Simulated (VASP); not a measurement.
Al12H, 13 atoms in the cell. The cell holds a slab with vacuum, 13 atoms: a = 5.714 Å, b = 5.714 Å, c = 21.602 Å, α = 90.00°, β = 90.00°, γ = 120.00°. 

* Program: VASP 6.6.1
* Task: single point
* Functional: PBE
* Potentials or basis: VASP PAW PBE potentials, release 64 (Al, H)
* Cutoff: 520 eV
* k mesh: 6 × 6 × 1
* Occupations: gaussian, width 0.1 eV
* Spin: collinear spin
* Starting moments: [0.0, 0.0, 0.0, 0.0, 0.0, 0.0, 0.0, 0.0, 0.0, 0.0, 0.0, 0.0, 1.0] μB
* Dipole correction: yes
* Further INCAR settings: ALGO = Normal; EDIFF = 1e-06; NBANDS = 34

Potentials or basis: VASP PAW PBE potentials, release 64 (Al, H).

Run with:

```console
$ cat potpaw_PBE.64/Al/POTCAR potpaw_PBE.64/H/POTCAR > POTCAR
$ mpirun -np 1 vasp_std > vasp.out
```

Hardware: 1 thread of Intel(R) Xeon(R) Platinum 8175M CPU @ 2.50GHz (Skylake/Cascade Lake) (shared host).

Problem. Estimate the wall time of this run.

Solution. Wall time 24 min on 1 thread of Intel(R) Xeon(R) Platinum 8175M CPU @ 2.50GHz (Skylake/Cascade Lake), on a shared host, peak memory 0.92 GiB. Counts: scf iterations 31, k points 7.
